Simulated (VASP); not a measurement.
# ZnO (P6_3mc) in VASP: single point with HSE06

Aim: the single point of ZnO with HSE06.

Everything below comes from runs of VASP 6.6.1. Logs are shortened: lines on timing, memory, paths and dates and some standing lists are left out, and cuts for length are marked.

## Step 1: The cell of the first run

Symmetry: P6_3mc, No. 186, hexagonal system. Conventional cell: a = 3.271 Å, b = 3.271 Å, c = 5.151 Å, α = 90.00°, β = 90.00°, γ = 120.00°. Within 2.6 Å of Zn (site symmetry 3m) lie 4 O at 1.98 to 1.99 Å. O (site symmetry 3m) has 4 Zn at 1.98 to 1.99 Å within 2.6 Å.

## Step 2: Single point, HSE06 (epitaxial xy strain +1.1%)

Contents of POSCAR:

```
ZnO
1.0
    3.2709296136      0.0000000000      0.0000000000
   -1.6354648068      2.8327081393      0.0000000000
    0.0000000000      0.0000000000      5.1513321237
Zn O
2 2
Direct
    0.3333333333      0.6666666667     -0.0052082116
    0.6666666667      0.3333333333      0.4947917884
    0.3333333333      0.6666666667      0.3802082116
    0.6666666667      0.3333333333      0.8802082116
```

Contents of INCAR.step1:

```
PREC = Accurate
ENCUT = 520
EDIFF = 1E-5
ISMEAR = 0
SIGMA = 0.01
LREAL = False
LASPH = True
NELM = 100
ALGO = Normal
ISIF = 2
LWAVE = True
LCHARG = False
GGA = PE
NBANDS = 26
KPAR = 2
```

Contents of INCAR.step2:

```
PREC = Accurate
ENCUT = 520
EDIFF = 1E-6
ISMEAR = 0
SIGMA = 0.01
LREAL = False
LASPH = True
NELM = 100
ALGO = Normal
ISIF = 2
LWAVE = False
LCHARG = False
GGA = PE
LHFCALC = True
HFSCREEN = 0.2079
PRECFOCK = Normal
ISTART = 1
NBANDS = 26
KPAR = 2
```

Contents of KPOINTS:

```
regular mesh
0
Gamma
  6 6 4
```

Potentials or basis: VASP PAW PBE potentials, release 64 (Zn, O).

Launch:

```sh
$ cat potpaw_PBE.64/Zn/POTCAR potpaw_PBE.64/O/POTCAR > POTCAR
$ cp INCAR.step1 INCAR
$ mpirun -np 2 vasp_std > vasp.out
$ cp INCAR.step2 INCAR
$ mpirun -np 2 vasp_std > vasp.out
```

OUTCAR:

```text
PREC = Accurate
   ENCUT = 520
   EDIFF = 1E-6
   ISMEAR = 0
   LREAL = False
   LASPH = True
   NELM = 100
   ISIF = 2
   GGA = PE
   LHFCALC = True
   HFSCREEN = 0.2079
   PRECFOCK = Normal
   ISTART = 1

 ion  position               nearest neighbor table
   1  0.333  0.667  0.995-   4 1.98   4 1.98   4 1.98   3 1.99
   2  0.667  0.333  0.495-   3 1.98   3 1.98   3 1.98   4 1.99
   3  0.333  0.667  0.380-   2 1.98   2 1.98   2 1.98   1 1.99
   4  0.667  0.333  0.880-   1 1.98   1 1.98   1 1.98   2 1.99

  LATTYP: Found a hexagonal cell.
 ALAT       =     3.2709296136
 C/A-ratio  =     1.5748832082

  Lattice vectors:

 A1 = (   3.2709296136,   0.0000000000,   0.0000000000)
 A2 = (  -1.6354648068,   2.8327081393,   0.0000000000)
 A3 = (   0.0000000000,   0.0000000000,   5.1513321237)

Analysis of symmetry for initial positions (statically):
=====================================================================
 Subroutine PRICEL returns:
 Original cell was already a primitive cell.

 Routine SETGRP: Setting up the symmetry group for a
 hexagonal supercell.

 Subroutine GETGRP returns: Found 12 space group operations
 (whereof  6 operations were pure point group operations)
 out of a pool of 24 trial point group operations.

The static configuration has the point symmetry C_3v.
 The point group associated with its full space group is C_6v.

Analysis of symmetry for dynamics (positions and initial velocities):
=====================================================================
 Subroutine PRICEL returns:
 Original cell was already a primitive cell.

 Routine SETGRP: Setting up the symmetry group for a
 hexagonal supercell.

 Subroutine GETGRP returns: Found 12 space group operations
 (whereof  6 operations were pure point group operations)
 out of a pool of 24 trial point group operations.

The dynamic configuration has the point symmetry C_3v.
 The point group associated with its full space group is C_6v.

 Subroutine INISYM returns: Found 12 space group operations
 (whereof  6 operations are pure point group operations),
 and found     1 'primitive' translations

----------------------------------------------------------------------------------------

                                     Primitive cell

  volume of cell :      47.7301

  direct lattice vectors                    reciprocal lattice vectors
     3.270929614  0.000000000  0.000000000     0.305723485  0.176509536  0.000000000
    -1.635464807  2.832708139  0.000000000     0.000000000  0.353019073  0.000000000
     0.000000000  0.000000000  5.151332124     0.000000000  0.000000000  0.194124544

  length of vectors
     3.270929614  3.270929614  5.151332124     0.353019072  0.353019073  0.194124544

  position of ions in fractional coordinates (direct lattice)
     0.333333333  0.666666667  0.994791788
     0.666666667  0.333333333  0.494791788
     0.333333333  0.666666667  0.380208212
     0.666666667  0.333333333  0.880208212

  ion indices of the primitive-cell ions
   primitive index   ion index
                 1           1
                 2           2
                 3           3
                 4           4

----------------------------------------------------------------------------------------

 KPOINTS: regular mesh

Automatic generation of k-mesh.
 Grid dimensions read from file:
 generate k-points for:    6    6    4

 Generating k-lattice:

  Cartesian coordinates                     Fractional coordinates (reciprocal lattice)
     0.050953914  0.029418256  0.000000000     0.166666667  0.000000000  0.000000000
     0.000000000  0.058836512  0.000000000     0.000000000  0.166666667  0.000000000
     0.000000000  0.000000000  0.048531136     0.000000000  0.000000000  0.250000000

  Length of vectors
     0.058836512  0.058836512  0.048531136

  Shift w.r.t. Gamma in fractional coordinates (k-lattice)
     0.000000000  0.000000000  0.000000000

 Subroutine IBZKPT returns following result:
 ===========================================

 Found     21 irreducible k-points:

 Following reciprocal coordinates:
            Coordinates               Weight
  0.000000  0.000000  0.000000      1.000000
  0.166667 -0.000000  0.000000      6.000000
  0.333333  0.000000  0.000000      6.000000
  0.500000  0.000000  0.000000      3.000000
  0.166667  0.166667  0.000000      6.000000
  0.333333  0.166667  0.000000     12.000000
[... 13 lines left out ...]
  0.333333  0.166667  0.500000     12.000000
  0.333333  0.333333  0.500000      2.000000
   k-points           NKPTS =     21   k-points in BZ     NKDIM =    144   number of bands    NBANDS=     26
   number of dos      NEDOS =    301   number of ions     NIONS =      4
   total plane-waves  NPLWV =  23040
   dimension x,y,z NGX =    24 NGY =   24 NGZ =   40
   dimension x,y,z NGXF=    48 NGYF=   48 NGZF=   80
   ions per type =               2   2
   NGX,Y,Z   is equivalent  to a cutoff of  12.20, 12.20, 12.91 a.u.
   NGXF,Y,Z  is equivalent  to a cutoff of  24.40, 24.40, 25.82 a.u.
 SYSTEM =  unknown system
   PREC   = accura    normal or accurate (medium, high low for compatibility)
   ISTART =      1    job   : 0-new  1-cont  2-samecut
   ICHARG =      0    charge: 1-file 2-atom 10-const
   ISPIN  =      1    spin polarized calculation?
   LNONCOLLINEAR =      F non collinear calculations
   LSORBIT =      F    spin-orbit coupling
   LASPH  =      T    aspherical Exc in radial PAW
   ENCUT  =  520.0 eV  38.22 Ry    6.18 a.u.   6.08  6.08  9.58*2*pi/ulx,y,z
   NELM   =    100;   NELMIN=  2; NELMDL=  0     # of ELM steps
   EDIFF  = 0.1E-05   stopping-criterion for ELM
   LREAL  =      F    real-space projection
   EDIFFG = 0.1E-04   stopping-criterion for IOM
   NSW    =      0    number of steps for IOM
   IBRION =     -1    ionic relax: 0-MD 1-quasi-New 2-CG
   NFREE  =      0    steps in history (QN), initial steepest desc. (CG)
   ISIF   =      2    stress and relaxation
   ISYM   =      3    0-nonsym 1-usesym 2-fastsym
   POTIM  = 0.5000    time-step for ionic-motion
   TEBEG  =    0.0;   TEEND  =   0.0 temperature during run
   PSTRESS=    0.0 pullay stress
   NELECT =      36.0000    total number of electrons
   NUPDOWN=      -1.0000    fix difference up-down
   EMIN   =  10.00;   EMAX   =-10.00  energy-range for DOS
   EFERMI =   0.00;   METHOD = LEGACY
   ISMEAR =     0;   SIGMA  =   0.01  broadening in eV -4-tet -1-fermi 0-gaus
   EFERMI_NEDOS =   21; number of points for ismear=-14 and -15
   IALGO  =     38    algorithm
   IMIX   =      1    mixing-type and parameters
     AMIX     =   0.40;   BMIX     =  1.00
     AMIX_MAG =   1.60;   BMIX_MAG =  1.00
  volume/ion in A,a.u.               =      11.93        80.52
  Fermi-wavevector in a.u.,A,eV,Ry     =   1.490201  2.816071 30.214438  2.220699
  Thomas-Fermi vector in A             =   2.603013
   LORBIT       =      0    0 simple, 1 ext, 2 COOP (PROOUT), +10 PAW based schemes
   GGA     = PE    functional components
   LHFCALC =     T    Hartree Fock is set to
   PRECFOCK=normal    Normal, Fast or Accurate (Low or Medium for compatibility)
   ENCUT4O =  -1.0   cutoff for four orbital integrals eV
   NKREDX  =     1    reduce k-point grid by
   NKREDY  =     1    reduce k-point grid by
   NKREDZ  =     1    reduce k-point grid by
   AEXX    =    0.2500 exact exchange contribution
   HFSCREEN=    0.2079 screening length (either q_TF or 0.3 A-1)
   HFSCREENC=   0.2079 screening length for correlation (either q_TF or 0.3 A-1)
   ENCUTFOCK=  -1.0 apply spherical cutoff to Coloumb kernel
   IVDW    =     0    specifies the selected vdW correction
   LEPSILON=     F    determine dielectric tensor
   LRPA    =     F    only Hartree local field effects (RPA)
 non-spin polarized calculation
 Gauss-broadening in eV      SIGMA  =   0.01
  energy-cutoff  :      520.00
  volume of cell :       47.73
 maximum number of plane-waves:      1302
  NGX = 20; NGY = 20; NGZ = 30

 number of electron      36.0000061 magnetization

 Free energy of the ion-electron system (eV)
  ---------------------------------------------------
  ext. energy  EPLUGINS =         0.00000000
  ---------------------------------------------------
  free energy    TOTEN  =       -22.70963640 eV

  energy without entropy =      -22.70963640  energy(sigma->0) =      -22.70963640

 E-fermi :  -0.0231     XC(G=0):  -8.9067

 val. band max:       -0.0914717910   @ k =   0.0000   0.0000   0.0000
 cond. band min:       2.3978661757   @ k =   0.0000   0.0000   0.0000
 fundamental gap:      2.4893379667
 Fermi energy:        -0.0231178427

 k-point     1 :       0.0000    0.0000    0.0000
  band No.  band energies     occupation
      1     -19.5442      2.00000
      2     -18.7713      2.00000
      3      -6.7129      2.00000
      4      -6.7129      2.00000
      5      -6.6086      2.00000
      6      -6.5297      2.00000
[... 18 lines left out ...]
     25      16.1464      0.00000
     26      16.5216      0.00000

 k-point     2 :       0.1667   -0.0000    0.0000
  band No.  band energies     occupation
      1     -19.3958      2.00000
      2     -18.7129      2.00000
      3      -6.7825      2.00000
      4      -6.6255      2.00000
      5      -6.5502      2.00000
      6      -6.4748      2.00000
[... 18 lines left out ...]
     25      16.1925      0.00000
     26      16.4418      0.00000

 k-point     3 :       0.3333    0.0000    0.0000
  band No.  band energies     occupation
      1     -19.0619      2.00000
      2     -18.6196      2.00000
      3      -6.8148      2.00000
      4      -6.4948      2.00000
      5      -6.4833      2.00000
      6      -6.2160      2.00000
[... 18 lines left out ...]
     25      15.5003      0.00000
     26      16.2253      0.00000

 k-point     4 :       0.5000    0.0000    0.0000
  band No.  band energies     occupation
      1     -18.8493      2.00000
      2     -18.6113      2.00000
      3      -6.7751      2.00000
      4      -6.4368      2.00000
      5      -6.3518      2.00000
      6      -5.9936      2.00000
[... 18 lines left out ...]
     25      15.2799      0.00000
     26      16.4499      0.00000

 k-point     5 :       0.1667    0.1667    0.0000
  band No.  band energies     occupation
      1     -19.1532      2.00000
      2     -18.6377      2.00000
      3      -6.7365      2.00000
      4      -6.6179      2.00000
      5      -6.4234      2.00000
      6      -6.3883      2.00000
[... 18 lines left out ...]
     25      14.6966      0.00000
     26      17.0966      0.00000

 k-point     6 :       0.3333    0.1667    0.0000
  band No.  band energies     occupation
      1     -18.8571      2.00000
      2     -18.6070      2.00000
      3      -6.6919      2.00000
      4      -6.4667      2.00000
      5      -6.2184      2.00000
      6      -6.1522      2.00000
[... 340 lines left out ...]
 k-point    18 :       0.5000    0.0000    0.5000
  band No.  band energies     occupation
      1     -18.7187      2.00000
      2     -18.7187      2.00000
      3      -6.8332      2.00000
      4      -6.8332      2.00000
      5      -6.2107      2.00000
      6      -6.2107      2.00000
[... 18 lines left out ...]
     25      15.8275      0.00000
     26      15.8275      0.00000

 k-point    19 :       0.1667    0.1667    0.5000
  band No.  band energies     occupation
      1     -18.8915      2.00000
      2     -18.8915      2.00000
      3      -6.7932      2.00000
      4      -6.7932      2.00000
      5      -6.4585      2.00000
      6      -6.4585      2.00000
[... 18 lines left out ...]
     25      15.5013      0.00000
     26      15.5013      0.00000

 k-point    20 :       0.3333    0.1667    0.5000
  band No.  band energies     occupation
      1     -18.7209      2.00000
      2     -18.7208      2.00000
      3      -6.7184      2.00000
      4      -6.7184      2.00000
      5      -6.2758      2.00000
      6      -6.2758      2.00000
[... 18 lines left out ...]
     25      16.2619      0.00000
     26      16.2619      0.00000

 k-point    21 :       0.3333    0.3333    0.5000
  band No.  band energies     occupation
      1     -18.6649      2.00000
      2     -18.6649      2.00000
      3      -6.5405      2.00000
      4      -6.5405      2.00000
      5      -6.3628      2.00000
      6      -6.3628      2.00000
[... 18 lines left out ...]
     25      17.7211      0.00000
     26      17.7216      0.00000

------------------------ aborting loop because EDIFF is reached ----------------------------------------

  FORCE on cell =-STRESS in cart. coord.  units (eV):
  Direction    XX          YY          ZZ          XY          YZ          ZX
  --------------------------------------------------------------------------------------
  -------------------------------------------------------------------------------------
  Total        0.1174103      0.1174103      0.8110851      0.0000000      0.0000000      0.0000000
  in kB        3.9411629      3.9411629     27.2260354      0.0000000      0.0000000      0.0000000
  external PRESSURE =      11.7027870 kB  Pullay stress =       0.0000000 kB

 VOLUME and BASIS-vectors are now :
 -----------------------------------------------------------------------------
  energy-cutoff  :      520.00
  volume of cell :       47.73
      direct lattice vectors                 reciprocal lattice vectors
     3.270929614  0.000000000  0.000000000     0.305723485  0.176509536  0.000000000
    -1.635464807  2.832708139  0.000000000     0.000000000  0.353019073  0.000000000
     0.000000000  0.000000000  5.151332124     0.000000000  0.000000000  0.194124544

 POSITION                                       TOTAL-FORCE (eV/Angst)
 -----------------------------------------------------------------------------------
     -0.00000      1.88847      5.12450         0.000000     -0.000000     -0.011251
      1.63546      0.94424      2.54884         0.000000      0.000000     -0.011251
     -0.00000      1.88847      1.95858        -0.000000      0.000000      0.011251
      1.63546      0.94424      4.53424         0.000000      0.000000      0.011251
 -----------------------------------------------------------------------------------
    total drift:                                0.000000      0.000006     -0.001439

  FREE ENERGIE OF THE ION-ELECTRON SYSTEM (eV)
  ---------------------------------------------------
  free  energy   TOTEN  =       -22.7096364029 eV

  energy  without entropy=      -22.7096364029  energy(sigma->0) =      -22.70963640
```

Run time: 58 min. Hardware: 2 MPI ranks of Intel Xeon Platinum 8488C (Sapphire Rapids), shared host; peak memory 0.29 GiB.

What came out:

- Free energy: -22.7096 eV
- Pressure: 1.2 GPa
- Largest force: 0.011 eV/Å
- Band gap on the k mesh: 2.49 eV

Forces in eV/Å, atoms in the order of the input:
```
Zn   0.000  0.000 -0.011
Zn   0.000  0.000 -0.011
O    0.000  0.000  0.011
O    0.000  0.000  0.011
```

Stress tensor (GPa, compression positive):
```
0.39 0.00 0.00
0.00 0.39 0.00
0.00 0.00 2.72
```

Caveat: the cell differs from its parent crystal (epitaxial xy strain +1.1%); the PAW data sets were made with another functional, which shifts forces and pressure a little.
